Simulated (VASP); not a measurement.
# Ta3N (P4/mmm) in VASP: relaxation of cell and atoms with PBE

Aim: the relaxation of cell and atoms of Ta3N with PBE.

Program: VASP 6.6.1. These are calculated values, not measurements. Logs are shortened: lines on timing, memory, paths and dates and some standing lists are left out, and cuts for length are marked.

## Step 1: The cell of the first run

It takes space group P4/mmm (No. 123, tetragonal). The conventional cell has a = 2.897 Å, b = 2.897 Å, c = 8.586 Å, α = 90.00°, β = 90.00°, γ = 90.00°. Within 3.6 Å of Ta (site symmetry 4mm) lie 6 Ta at 2.68 to 2.95 Å and 4 N at 3.59 Å. Within 2.7 Å of Ta (site symmetry 4/mmm) lie 4 N at 2.05 Å. N (site symmetry 4/mmm) has 4 Ta at 2.05 Å within 2.7 Å.

The cell was generated, and may not be a known phase.

## Step 2: Relaxation of cell and atoms, PBE

Contents of INCAR:

```
PREC     = Accurate       # precision mode
ENCUT    = 600            # plane-wave cutoff, eV
EDIFF    = 1E-6           # SCF threshold, eV
ISMEAR   = 0              # smearing method
SIGMA    = 0.1            # smearing width, eV
LREAL    = F              # projectors in reciprocal space
LASPH    = T              # aspherical terms in the spheres
NELM     = 60             # most SCF steps
ALGO     = Normal         # electronic algorithm
ISIF     = 3              # what is computed and relaxed
LWAVE    = F              # write WAVECAR
LCHARG   = F              # write CHGCAR
GGA      = PE             # functional
IBRION   = 2              # ionic algorithm
NSW      = 100            # ionic steps
EDIFFG   = -0.01          # ionic threshold
```

Contents of KPOINTS:

```
Automatic mesh
0
Gamma
  16 16 6
```

Contents of POSCAR:

```
Ta3N
1.0
    2.8968201605      0.0000000000      0.0000000000
    0.0000000000      2.8968201605      0.0000000000
    0.0000000000      0.0000000000      8.5857480847
Ta N
3 1
Direct
    0.5000000000      0.5000000000      0.8436916001
    0.5000000000      0.5000000000      0.1563083999
    0.5000000000      0.5000000000      0.5000000000
    0.0000000000      0.0000000000      0.5000000000
```

Potentials or basis: VASP PAW PBE potentials, release 64 (Ta_pv, N).

Started as:

```bash
> cat potpaw_PBE.64/Ta_pv/POTCAR potpaw_PBE.64/N/POTCAR > POTCAR
> mpirun -np 1 vasp_std > vasp.out
```

OUTCAR:

```text
PREC = Accurate
   ENCUT = 600
   EDIFF = 1E-6
   ISMEAR = 0
   LREAL = F
   LASPH = T
   NELM = 60
   ISIF = 3
   GGA = PE
   IBRION = 2
   NSW = 100
   EDIFFG = -0.01

 ion  position               nearest neighbor table
   1  0.500  0.500  0.844-   2 2.68   3 2.95
   2  0.500  0.500  0.156-   1 2.68   3 2.95
   3  0.500  0.500  0.500-   4 2.05   4 2.05   4 2.05   4 2.05   1 2.95   2 2.95
   4  0.000  0.000  0.500-   3 2.05   3 2.05   3 2.05   3 2.05

  LATTYP: Found a simple tetragonal cell.
 ALAT       =     2.8968201605
 C/A-ratio  =     2.9638526415

  Lattice vectors:

 A1 = (   2.8968201605,   0.0000000000,   0.0000000000)
 A2 = (   0.0000000000,   2.8968201605,   0.0000000000)
 A3 = (   0.0000000000,   0.0000000000,   8.5857480847)

Analysis of symmetry for initial positions (statically):
=====================================================================
 Subroutine PRICEL returns:
 Original cell was already a primitive cell.

 Routine SETGRP: Setting up the symmetry group for a
 simple tetragonal supercell.

 Subroutine GETGRP returns: Found 16 space group operations
 (whereof 16 operations were pure point group operations)
 out of a pool of 16 trial point group operations.

The static configuration has the point symmetry D_4h.

Analysis of symmetry for dynamics (positions and initial velocities):
=====================================================================
 Subroutine PRICEL returns:
 Original cell was already a primitive cell.

 Routine SETGRP: Setting up the symmetry group for a
 simple tetragonal supercell.

 Subroutine GETGRP returns: Found 16 space group operations
 (whereof 16 operations were pure point group operations)
 out of a pool of 16 trial point group operations.

The dynamic configuration has the point symmetry D_4h.

 Subroutine INISYM returns: Found 16 space group operations
 (whereof 16 operations are pure point group operations),
 and found     1 'primitive' translations

----------------------------------------------------------------------------------------

                                     Primitive cell

  volume of cell :      72.0479

  direct lattice vectors                    reciprocal lattice vectors
     2.896820160  0.000000000  0.000000000     0.345206103  0.000000000  0.000000000
     0.000000000  2.896820160  0.000000000     0.000000000  0.345206103  0.000000000
     0.000000000  0.000000000  8.585748085     0.000000000  0.000000000  0.116472087

  length of vectors
     2.896820160  2.896820160  8.585748085     0.345206103  0.345206103  0.116472087

  position of ions in fractional coordinates (direct lattice)
     0.500000000  0.500000000  0.843691600
     0.500000000  0.500000000  0.156308400
     0.500000000  0.500000000  0.500000000
     0.000000000  0.000000000  0.500000000

  ion indices of the primitive-cell ions
   primitive index   ion index
                 1           1
                 2           2
                 3           3
                 4           4

----------------------------------------------------------------------------------------

 KPOINTS: Automatic mesh

Automatic generation of k-mesh.
 Grid dimensions read from file:
 generate k-points for:   16   16    6

 Generating k-lattice:

  Cartesian coordinates                     Fractional coordinates (reciprocal lattice)
     0.021575381  0.000000000  0.000000000     0.062500000  0.000000000  0.000000000
     0.000000000  0.021575381  0.000000000     0.000000000  0.062500000  0.000000000
     0.000000000  0.000000000  0.019412015     0.000000000  0.000000000  0.166666667

  Length of vectors
     0.021575381  0.021575381  0.019412015

  Shift w.r.t. Gamma in fractional coordinates (k-lattice)
     0.000000000  0.000000000  0.000000000

 Subroutine IBZKPT returns following result:
 ===========================================

 Found    180 irreducible k-points:

 Following reciprocal coordinates:
            Coordinates               Weight
  0.000000  0.000000  0.000000      1.000000
  0.062500  0.000000  0.000000      4.000000
  0.125000  0.000000  0.000000      4.000000
  0.187500  0.000000  0.000000      4.000000
  0.250000  0.000000  0.000000      4.000000
  0.312500  0.000000  0.000000      4.000000
[... 16 lines left out ...]
  0.437500  0.125000  0.000000      8.000000
  0.500000  0.125000  0.000000      4.000000
 [... further k-points ...]
   k-points           NKPTS =    180   k-points in BZ     NKDIM =    180   number of bands    NBANDS=     23
   number of dos      NEDOS =    301   number of ions     NIONS =      4
   total plane-waves  NPLWV =  40320
   dimension x,y,z NGX =    24 NGY =   24 NGZ =   70
   dimension x,y,z NGXF=    48 NGYF=   48 NGZF=  140
   ions per type =               3   1
   NGX,Y,Z   is equivalent  to a cutoff of  13.77, 13.77, 13.55 a.u.
   NGXF,Y,Z  is equivalent  to a cutoff of  27.55, 27.55, 27.11 a.u.
 SYSTEM =  unknown system
   PREC   = accura    normal or accurate (medium, high low for compatibility)
   ISTART =      0    job   : 0-new  1-cont  2-samecut
   ICHARG =      2    charge: 1-file 2-atom 10-const
   ISPIN  =      1    spin polarized calculation?
   LNONCOLLINEAR =      F non collinear calculations
   LSORBIT =      F    spin-orbit coupling
   LASPH  =      T    aspherical Exc in radial PAW
   ENCUT  =  600.0 eV  44.10 Ry    6.64 a.u.   5.79  5.79 17.15*2*pi/ulx,y,z
   NELM   =     60;   NELMIN=  2; NELMDL= -5     # of ELM steps
   EDIFF  = 0.1E-05   stopping-criterion for ELM
   LREAL  =      F    real-space projection
   EDIFFG = -.1E-01   stopping-criterion for IOM
   NSW    =    100    number of steps for IOM
   IBRION =      2    ionic relax: 0-MD 1-quasi-New 2-CG
   NFREE  =      1    steps in history (QN), initial steepest desc. (CG)
   ISIF   =      3    stress and relaxation
   ISYM   =      2    0-nonsym 1-usesym 2-fastsym
   POTIM  = 0.5000    time-step for ionic-motion
   TEBEG  =    0.0;   TEEND  =   0.0 temperature during run
   PSTRESS=    0.0 pullay stress
   NELECT =      38.0000    total number of electrons
   NUPDOWN=      -1.0000    fix difference up-down
   EMIN   =  10.00;   EMAX   =-10.00  energy-range for DOS
   EFERMI =   0.00;   METHOD = LEGACY
   ISMEAR =     0;   SIGMA  =   0.10  broadening in eV -4-tet -1-fermi 0-gaus
   EFERMI_NEDOS =   21; number of points for ismear=-14 and -15
   IALGO  =     38    algorithm
   IMIX   =      4    mixing-type and parameters
     AMIX     =   0.40;   BMIX     =  1.00
     AMIX_MAG =   1.60;   BMIX_MAG =  1.00
  volume/ion in A,a.u.               =      18.01       121.55
  Fermi-wavevector in a.u.,A,eV,Ry     =   1.322703  2.499546 23.803976  1.749543
  Thomas-Fermi vector in A             =   2.452365
   LORBIT       =      0    0 simple, 1 ext, 2 COOP (PROOUT), +10 PAW based schemes
   GGA     = PE    functional components
   LHFCALC =     F    Hartree Fock is set to
   AEXX    =    0.0000 exact exchange contribution
   IVDW    =     0    specifies the selected vdW correction
   LEPSILON=     F    determine dielectric tensor
   LRPA    =     F    only Hartree local field effects (RPA)
 conjugate gradient relaxation of ions
 non-spin polarized calculation
 Gauss-broadening in eV      SIGMA  =   0.10
  energy-cutoff  :      600.00
  volume of cell :       72.05
 maximum number of plane-waves:      2444
 NGX is ok and might be reduce to    24

--------------------------------------- Ionic step        1  -------------------------------------------

 number of electron      38.0000002 magnetization

 Free energy of the ion-electron system (eV)
  ---------------------------------------------------
  ext. energy  EPLUGINS =         0.00000000
  ---------------------------------------------------
  free energy    TOTEN  =       -41.82686716 eV

  energy without entropy =      -41.81167602  energy(sigma->0) =      -41.81927159

------------------------ aborting loop because EDIFF is reached ----------------------------------------

  FORCE on cell =-STRESS in cart. coord.  units (eV):
  Direction    XX          YY          ZZ          XY          YZ          ZX
  --------------------------------------------------------------------------------------
  -------------------------------------------------------------------------------------
  Total       -0.0001423     -0.0001423     -0.1644003      0.0000000     -0.0000000     -0.0000000
  in kB       -0.0031644     -0.0031644     -3.6558809      0.0000000     -0.0000000     -0.0000000
  external PRESSURE =      -1.2207365 kB  Pullay stress =       0.0000000 kB
[... 99 lines left out ...]
  energy  without entropy=      -41.8125268856  energy(sigma->0) =      -41.82011510

--------------------------------------- Ionic step        4  -------------------------------------------

 number of electron      38.0000000 magnetization

 Free energy of the ion-electron system (eV)
  ---------------------------------------------------
  ext. energy  EPLUGINS =         0.00000000
  ---------------------------------------------------
  free energy    TOTEN  =       -41.82789223 eV

  energy without entropy =      -41.81271275  energy(sigma->0) =      -41.82030249

 E-fermi :   4.6841     XC(G=0): -11.5750

 val. band max:        4.6822814595   @ k =   0.3750   0.0625   0.1667
 cond. band min:       4.6869395428   @ k =   0.3750   0.3750   0.1667
 fundamental gap:      0.0046580833
 Fermi energy:         4.6841015183

 k-point     1 :       0.0000    0.0000    0.0000
  band No.  band energies     occupation
      1     -30.2445      2.00000
      2     -30.0398      2.00000
      3     -30.0398      2.00000
      4     -30.0211      2.00000
      5     -29.2516      2.00000
      6     -29.2420      2.00000
[... 613 lines left out ...]
     22       6.0925      0.00000
     23       7.3414      0.00000

 [... further k-points ...]

------------------------ aborting loop because EDIFF is reached ----------------------------------------

  FORCE on cell =-STRESS in cart. coord.  units (eV):
  Direction    XX          YY          ZZ          XY          YZ          ZX
  --------------------------------------------------------------------------------------
  -------------------------------------------------------------------------------------
  Total       -0.0261611     -0.0261611      0.0122309      0.0000000     -0.0000000      0.0000000
  in kB       -0.5817980     -0.5817980      0.2720029      0.0000000     -0.0000000      0.0000000
  external PRESSURE =      -0.2971977 kB  Pullay stress =       0.0000000 kB
[... 19 lines left out ...]
  FREE ENERGIE OF THE ION-ELECTRON SYSTEM (eV)
  ---------------------------------------------------
  free  energy   TOTEN  =       -41.8278922257 eV

  energy  without entropy=      -41.8127127524  energy(sigma->0) =      -41.82030249

 reached required accuracy - stopping structural energy minimisation
```

Wall time 4.2 min (1 thread of Intel Xeon 6975P-C (Granite Rapids), shared host); peak memory 0.44 GiB.

Results:

```yaml
Free_energy: -41.8279 eV
Energy_gained_by_relaxing: 0.3 meV/atom
Ionic_steps: 4
Pressure_after_relaxing: 0.0 GPa
Band_gap_on_the_k_mesh: zero (bands 19 and 20 overlap by 2.08 eV)
```

Stress tensor (GPa, compression positive):
```
-0.06  0.00  0.00
 0.00 -0.06  0.00
 0.00  0.00  0.03
```

The path:
| step | energy change (eV) | largest force (eV/Å) | pressure (GPa) | volume (Å³) |
| --- | --- | --- | --- | --- |
| 1 | 0.0000 | 0.1298 | -0.12 | 72.05 |
| 2 | -0.0008 | 0.0056 | 0.17 | 71.90 |
| 3 | -0.0008 | 0.0246 | 0.13 | 71.93 |
| 4 | -0.0010 | 0.0004 | -0.03 | 72.04 |

Final structure:
```xyz
4
Lattice="2.8969 0.0000 0.0000 0.0000 2.8969 0.0000 0.0000 0.0000 8.5846" Properties=species:S:1:pos:R:3 pbc="T T T"
Ta    1.4485    1.4485    7.2505
Ta    1.4485    1.4485    1.3341
Ta    1.4485    1.4485    4.2923
N     2.8969    2.8969    4.2923
```

Caveat: spin-orbit coupling is left out, which moves the levels of the heavy elements.
